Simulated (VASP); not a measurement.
# RaS (P-6m2) in VASP: notebook

The runs below take RaS through single point, relaxation of shape and atoms at fixed volume, with PBEsol.

All numbers are computed with VASP 6.6.1; they aren't measurements. Logs are shortened: lines on timing, memory, paths and dates and some standing lists are left out, and cuts for length are marked.

**1. The cell of the first run**

Symmetry: P-6m2, No. 187, hexagonal system. The conventional cell has a = 4.562 Å, b = 4.562 Å, c = 4.452 Å, α = 90.00°, β = 90.00°, γ = 120.00°. Ra (site symmetry -6m2) has 6 S at 3.45 Å and 8 Ra at 4.45 to 4.56 Å within 4.6 Å. Within 4.6 Å of S (site symmetry -6m2) lie 6 Ra at 3.45 Å and 8 S at 4.45 to 4.56 Å.

**2. Single point, PBEsol**

The input, INCAR:

```
ALGO     = Normal         # electronic algorithm
EDIFF    = 1E-7           # SCF threshold, eV
ENCUT    = 520            # plane-wave cutoff, eV
GGA      = PS             # functional
ISIF     = 2              # what is computed and relaxed
ISMEAR   = 0              # smearing method
LASPH    = True           # aspherical terms in the spheres
LCHARG   = False          # write CHGCAR
LREAL    = False          # projectors in reciprocal space
LWAVE    = False          # write WAVECAR
NBANDS   = 15             # bands
NELM     = 100            # most SCF steps
PREC     = Accurate       # precision mode
SIGMA    = 0.05           # smearing width, eV
```

The input, KPOINTS:

```
k-points
0
Gamma
  6 6 4
```

The input, POSCAR:

```
RaS
1.0
    4.5620563562      0.0000000000      0.0000000000
   -2.2810281780      3.9508566979      0.0000000000
    0.0000000000      0.0000000000      4.4523409806
Ra S
1 1
Direct
    0.0000000000      0.0000000000      0.0000000000
    0.6666666667      0.3333333333      0.5000000000
```

Potentials or basis: VASP PAW PBE potentials, release 64 (Ra_sv, S).

Command:

```sh
cat potpaw_PBE.64/Ra_sv/POTCAR potpaw_PBE.64/S/POTCAR > POTCAR
mpirun -np 1 vasp_std > vasp.out
```

OUTCAR:

```text
EDIFF = 1E-7
   ENCUT = 520
   GGA = PS
   ISIF = 2
   ISMEAR = 0
   LASPH = True
   LREAL = False
   NELM = 100
   PREC = Accurate

 ion  position               nearest neighbor table
   1  0.000  0.000  0.000-
   2  0.667  0.333  0.500-

  LATTYP: Found a hexagonal cell.
 ALAT       =     4.5620563562
 C/A-ratio  =     0.9759504559

  Lattice vectors:

 A1 = (   4.5620563562,   0.0000000000,   0.0000000000)
 A2 = (  -2.2810281780,   3.9508566979,   0.0000000000)
 A3 = (   0.0000000000,   0.0000000000,   4.4523409806)

Analysis of symmetry for initial positions (statically):
=====================================================================
 Subroutine PRICEL returns:
 Original cell was already a primitive cell.

 Routine SETGRP: Setting up the symmetry group for a
 hexagonal supercell.

 Subroutine GETGRP returns: Found 12 space group operations
 (whereof 12 operations were pure point group operations)
 out of a pool of 24 trial point group operations.

The static configuration has the point symmetry D_3h.

Analysis of symmetry for dynamics (positions and initial velocities):
=====================================================================
 Subroutine PRICEL returns:
 Original cell was already a primitive cell.

 Routine SETGRP: Setting up the symmetry group for a
 hexagonal supercell.

 Subroutine GETGRP returns: Found 12 space group operations
 (whereof 12 operations were pure point group operations)
 out of a pool of 24 trial point group operations.

The dynamic configuration has the point symmetry D_3h.

 Subroutine INISYM returns: Found 12 space group operations
 (whereof 12 operations are pure point group operations),
 and found     1 'primitive' translations

----------------------------------------------------------------------------------------

                                     Primitive cell

  volume of cell :      80.2491

  direct lattice vectors                    reciprocal lattice vectors
     4.562056356  0.000000000  0.000000000     0.219199396  0.126554831  0.000000000
    -2.281028178  3.950856698  0.000000000     0.000000000  0.253109661  0.000000000
     0.000000000  0.000000000  4.452340981     0.000000000  0.000000000  0.224600947

  length of vectors
     4.562056356  4.562056356  4.452340981     0.253109661  0.253109661  0.224600947

  position of ions in fractional coordinates (direct lattice)
     0.000000000  0.000000000  0.000000000
[... 82 lines left out ...]
   POTIM  = 0.5000    time-step for ionic-motion
   TEBEG  =    0.0;   TEEND  =   0.0 temperature during run
   PSTRESS=    0.0 pullay stress
   NELECT =      16.0000    total number of electrons
   NUPDOWN=      -1.0000    fix difference up-down
   EMIN   =  10.00;   EMAX   =-10.00  energy-range for DOS
   EFERMI =   0.00;   METHOD = LEGACY
   ISMEAR =     0;   SIGMA  =   0.05  broadening in eV -4-tet -1-fermi 0-gaus
   EFERMI_NEDOS =   21; number of points for ismear=-14 and -15
   IALGO  =     38    algorithm
   IMIX   =      4    mixing-type and parameters
     AMIX     =   0.40;   BMIX     =  1.00
     AMIX_MAG =   1.60;   BMIX_MAG =  1.00
  volume/ion in A,a.u.               =      40.12       270.77
  Fermi-wavevector in a.u.,A,eV,Ry     =   0.956389  1.807314 12.444984  0.914681
  Thomas-Fermi vector in A             =   2.085313
   LORBIT       =      0    0 simple, 1 ext, 2 COOP (PROOUT), +10 PAW based schemes
   GGA     = PS    functional components
   LHFCALC =     F    Hartree Fock is set to
   AEXX    =    0.0000 exact exchange contribution
   IVDW    =     0    specifies the selected vdW correction
   LEPSILON=     F    determine dielectric tensor
   LRPA    =     F    only Hartree local field effects (RPA)
 non-spin polarized calculation
 Gauss-broadening in eV      SIGMA  =   0.05
  energy-cutoff  :      520.00
  volume of cell :       80.25
 maximum number of plane-waves:      2212
 NGX is ok and might be reduce to    36
   NGX = 17   NGY = 17   NGZ = 17

 number of electron      16.0000002 magnetization

 Free energy of the ion-electron system (eV)
  ---------------------------------------------------
  ext. energy  EPLUGINS =         0.00000000
  ---------------------------------------------------
  free energy    TOTEN  =        -9.38412447 eV

  energy without entropy =       -9.38412447  energy(sigma->0) =       -9.38412447

 E-fermi :   1.9272     XC(G=0):  -8.3399

 val. band max:        1.6752297133   @ k =   0.0000   0.0000   0.0000
 cond. band min:       3.2723080022   @ k =   0.0000   0.0000   0.0000
 fundamental gap:      1.5970782888
 Fermi energy:         1.9271662279

 k-point     1 :       0.0000    0.0000    0.0000
  band No.  band energies     occupation
      1     -27.0775      2.00000
      2      -8.6302      2.00000
      3      -8.6302      2.00000
      4      -8.5591      2.00000
      5      -8.4657      2.00000
      6       1.4705      2.00000
      7       1.4705      2.00000
      8       1.6752      2.00000
      9       3.2723      0.00000
     10       4.5952      0.00000
     11       7.0691      0.00000
     12       7.0691      0.00000
     13       8.5077      0.00000
     14       8.5077      0.00000
[... 347 lines left out ...]
      2      -8.9724      2.00000
      3      -8.9132      2.00000
      4      -8.8930      2.00000
      5      -8.2533      2.00000
      6       0.3405      2.00000
      7       0.8378      2.00000
      8       1.6238      2.00000
      9       5.7196      0.00000
     10       7.0655      0.00000
     11       7.3704      0.00000
     12       7.8996      0.00000
     13       8.8618      0.00000
     14       9.7994      0.00000
     15      10.1069      0.00000

------------------------ aborting loop because EDIFF is reached ----------------------------------------

  FORCE on cell =-STRESS in cart. coord.  units (eV):
  Direction    XX          YY          ZZ          XY          YZ          ZX
  --------------------------------------------------------------------------------------
  -------------------------------------------------------------------------------------
  Total       -1.5325172     -1.5325172     -4.3877479     -0.0000000     -0.0000000      0.0000000
  in kB      -30.5967713    -30.5967713    -87.6015735     -0.0000000     -0.0000000      0.0000000
  external PRESSURE =     -49.5983720 kB  Pullay stress =       0.0000000 kB

 VOLUME and BASIS-vectors are now :
 -----------------------------------------------------------------------------
  energy-cutoff  :      520.00
  volume of cell :       80.25
      direct lattice vectors                 reciprocal lattice vectors
     4.562056356  0.000000000  0.000000000     0.219199396  0.126554831  0.000000000
    -2.281028178  3.950856698  0.000000000     0.000000000  0.253109661  0.000000000
     0.000000000  0.000000000  4.452340981     0.000000000  0.000000000  0.224600947

 POSITION                                       TOTAL-FORCE (eV/Angst)
 -----------------------------------------------------------------------------------
      0.00000      0.00000      0.00000         0.000000      0.000000      0.000000
      2.28103      1.31695      2.22617        -0.000000      0.000000      0.000000
 -----------------------------------------------------------------------------------
    total drift:                               -0.000000      0.000000     -0.000000

  FREE ENERGIE OF THE ION-ELECTRON SYSTEM (eV)
  ---------------------------------------------------
  free  energy   TOTEN  =        -9.3841244703 eV

  energy  without entropy=       -9.3841244703  energy(sigma->0) =       -9.38412447
```

Run time: 16 s. Hardware: 1 thread of Intel Xeon 6975P-C (Granite Rapids), shared host; peak memory 0.22 GiB.

What came out:

```yaml
Free_energy: -9.3841 eV
Pressure: -5.0 GPa
Band_gap_on_the_k_mesh: 1.60 eV
```

Caveat: the stress differs along the axes, from -9 to -3 GPa; the PAW data sets were made with another functional, which shifts forces and pressure a little; spin-orbit coupling is left out, which moves the levels of the heavy elements.

**3. Single point, PBEsol**

The input, INCAR:

```
PREC = Accurate
ENCUT = 520
EDIFF = 1E-6
ISMEAR = 0
SIGMA = 0.05
LREAL = F
LASPH = T
NELM = 100
ALGO = Fast
ISIF = 2
LWAVE = F
LCHARG = F
GGA = PS
NBANDS = 15
```

The input, KPOINTS:

```
Automatic mesh
0
Gamma
  6 6 4
```

The input, POSCAR:

```
RaS
1.0
    4.6917447355     -0.0000000001      0.0000000000
   -2.3458723676      4.0631701290      0.0000000000
    0.0000000000      0.0000000000      4.2096012366
Ra S
1 1
Direct
    0.0000000000      0.0000000000      0.0000000000
    0.6666666667      0.3333333333      0.5000000000
```

Potentials or basis: VASP PAW PBE potentials, release 64 (Ra_sv, S).

Command:

```sh
cat potpaw_PBE.64/Ra_sv/POTCAR potpaw_PBE.64/S/POTCAR > POTCAR
mpirun -np 1 vasp_std > vasp.out
```

Wall time 17 s (1 thread of Intel Xeon 6975P-C (Granite Rapids), shared host); peak memory 0.21 GiB.

Results (log left out):

```yaml
Free_energy: -9.4633 eV
Pressure: -4.6 GPa
Band_gap_on_the_k_mesh: 1.70 eV
```

Levels at points of the mesh, in eV from the valence-band top:
| k point | band 5 | band 6 | band 7 | band 8 | band 9 | band 10 | band 11 | band 12 |
| --- | --- | --- | --- | --- | --- | --- | --- | --- |
| (0.00, 0.00, 0.00) | -10.33 | -0.64 | -0.64 | 0.00 | 1.70 | 2.40 | 5.36 | 5.36 |
| (0.50, 0.00, 0.00) | -9.44 | -1.77 | -0.46 | -0.38 | 2.41 | 4.77 | 5.54 | 6.12 |
| (0.00, 0.00, 0.50) | -9.22 | -2.18 | -0.58 | -0.58 | 4.14 | 4.14 | 4.21 | 4.76 |
| (0.50, 0.00, 0.50) | -10.01 | -1.31 | -0.99 | -0.94 | 3.42 | 4.50 | 6.84 | 7.02 |

Caveat: the cell stands under tension; the PAW data sets were made with another functional, which shifts forces and pressure a little; spin-orbit coupling is left out, which moves the levels of the heavy elements.

(Part 1 of 2 ends here.)
